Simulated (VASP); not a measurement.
# Sb3S5 (Cmmm) in VASP: notebook, part 2 of 2

VASP 6.6.1.

## Step 3: Single point, PBE

This run uses another cell than the first one, of 37.03 Å³/atom.

Contents of INCAR:

```
SYSTEM = Sb3S5
ALGO     = Normal         ! electronic algorithm
EDIFF    = 1E-6           ! SCF threshold, eV
ENCUT    = 500            ! plane-wave cutoff, eV
GGA      = PE             ! functional
GGA_COMPAT= .FALSE.      
ISIF     = 2              ! what is computed and relaxed
ISMEAR   = 0              ! smearing method
LASPH    = .TRUE.         ! aspherical terms in the spheres
LCHARG   = .FALSE.        ! write CHGCAR
LREAL    = .FALSE.        ! projectors in reciprocal space
LWAVE    = .FALSE.        ! write WAVECAR
NBANDS   = 32             ! bands
NELM     = 120            ! most SCF steps
PREC     = Accurate       ! precision mode
SIGMA    = 0.2            ! smearing width, eV
```

Contents of KPOINTS:

```
k-points
0
G
  4 4 2
  0 0 0
```

Contents of POSCAR:

```
Sb3S5
1.0
    3.6887997184     -4.2593732915      0.0000000000
    3.6887997184      4.2593732915      0.0000000000
    0.0000000000      0.0000000000      9.4271934718
Sb S
3 5
Direct
    0.5000000000      0.0000000000      0.5000000000
    0.0000000000      0.5000000000      0.5000000000
    0.0000000000      0.0000000000      0.5000000000
    0.5000000000      0.5000000000      0.3490061433
    0.5000000000      0.5000000000      0.6509938567
    0.5000000000      0.5000000000      0.8561259105
    0.5000000000      0.5000000000      0.1438740895
    0.0000000000      0.0000000000      0.0000000000
```

Potentials or basis: VASP PAW PBE potentials, release 64 (Sb, S).

The run is started by

```bash
> cat potpaw_PBE.64/Sb/POTCAR potpaw_PBE.64/S/POTCAR > POTCAR
> mpirun -np 1 vasp_std > vasp.out
```

OUTCAR:

```text
SYSTEM = Sb3S5
   EDIFF = 1E-6
   ENCUT = 500
   GGA = PE
   ISIF = 2
   ISMEAR = 0
   LASPH = .TRUE.
   LREAL = .FALSE.
   NELM = 120
   PREC = Accurate

 ion  position               nearest neighbor table
   1  0.500  0.000  0.500-   3 2.82   3 2.82   5 3.16   4 3.16   5 3.16   4 3.16   2 3.69   2 3.69

   2  0.000  0.500  0.500-   3 2.82   3 2.82   5 3.16   4 3.16   4 3.16   5 3.16   1 3.69   1 3.69

   3  0.000  0.000  0.500-   1 2.82   2 2.82   2 2.82   1 2.82
   4  0.500  0.500  0.349-   7 1.93   2 3.16   1 3.16   1 3.16   2 3.16
   5  0.500  0.500  0.651-   6 1.93   2 3.16   1 3.16   1 3.16   2 3.16
   6  0.500  0.500  0.856-   5 1.93   7 2.71
   7  0.500  0.500  0.144-   4 1.93   6 2.71
   8  0.000  0.000  0.000-

  LATTYP: Found a base centered orthorhombic cell.
 ALAT       =     7.3775994368
 B/A-ratio  =     1.1546772979
 C/A-ratio  =     1.2778131359

  Lattice vectors:

[... 179 lines left out ...]

 E-fermi :   1.3843     XC(G=0):  -7.3547

 val. band max:        1.3691942452   @ k =   0.0000   0.0000   0.0000
 cond. band min:       1.3850565661   @ k =   0.0000   0.0000   0.5000
 fundamental gap:      0.0158623209
 Fermi energy:         1.3842692070

 k-point     1 :       0.0000    0.0000    0.0000
  band No.  band energies     occupation
      1     -14.2626      2.00000
      2     -13.8741      2.00000
      3     -10.6482      2.00000
      4      -9.1672      2.00000
      5      -8.8657      2.00000
      6      -8.1585      2.00000
[... 479 lines left out ...]
     31       5.9036      0.00000
     32       6.0549      0.00000

------------------------ aborting loop because EDIFF is reached ----------------------------------------

  FORCE on cell =-STRESS in cart. coord.  units (eV):
  Direction    XX          YY          ZZ          XY          YZ          ZX
  --------------------------------------------------------------------------------------
  -------------------------------------------------------------------------------------
  Total        0.7335002      1.1663899     -0.6258400     -0.0000000      0.0000000      0.0000000
  in kB        3.9670493      6.3082826     -3.3847818     -0.0000000      0.0000000      0.0000000
  external PRESSURE =       2.2968501 kB  Pullay stress =       0.0000000 kB

 VOLUME and BASIS-vectors are now :
 -----------------------------------------------------------------------------
  energy-cutoff  :      500.00
  volume of cell :      296.24
      direct lattice vectors                 reciprocal lattice vectors
     3.688799718 -4.259373292  0.000000000     0.135545445 -0.117388162  0.000000000
     3.688799718  4.259373292  0.000000000     0.135545445  0.117388162  0.000000000
     0.000000000  0.000000000  9.427193472     0.000000000  0.000000000  0.106076109

 POSITION                                       TOTAL-FORCE (eV/Angst)
 -----------------------------------------------------------------------------------
      1.84440     -2.12969      4.71360        -0.000000     -0.000000      0.000000
      1.84440      2.12969      4.71360        -0.000000     -0.000000      0.000000
      0.00000      0.00000      4.71360        -0.000000     -0.000000      0.000000
      3.68880      0.00000      3.29015        -0.000000     -0.000000     -0.217595
      3.68880      0.00000      6.13705        -0.000000     -0.000000      0.217595
      3.68880      0.00000      8.07086         0.000000     -0.000000     -0.244636
      3.68880      0.00000      1.35633         0.000000     -0.000000      0.244636
      0.00000      0.00000      0.00000        -0.000000      0.000000      0.000000
 -----------------------------------------------------------------------------------
    total drift:                               -0.000000     -0.000000     -0.000000

  FREE ENERGIE OF THE ION-ELECTRON SYSTEM (eV)
  ---------------------------------------------------
  free  energy   TOTEN  =       -26.7597996235 eV

  energy  without entropy=      -26.5018885666  energy(sigma->0) =      -26.63084410
```

Wall time 1.8 min (1 thread of Intel Xeon 8481C, shared host); peak memory 0.39 GiB.

Results:

* Free energy: -26.7598 eV
* Pressure: 0.2 GPa
* Largest force: 0.245 eV/Å
* Band gap on the k mesh: zero (an odd number of electrons rules out a gap without spin polarisation)

Forces in eV/Å, atoms in the order of the input:
```
Sb   0.000  0.000  0.000
Sb   0.000  0.000  0.000
Sb   0.000  0.000  0.000
S    0.000  0.000 -0.218
S    0.000  0.000  0.218
S    0.000  0.000 -0.245
S    0.000  0.000  0.245
S    0.000  0.000  0.000
```

Caveat: spin-orbit coupling is left out, which moves the levels of the heavy elements; an odd number of electrons without spin polarisation forces a metal; a magnetic or distorted state may lie lower.

The gap in the log of VASP goes by the Fermi energy; the results here count the filled bands.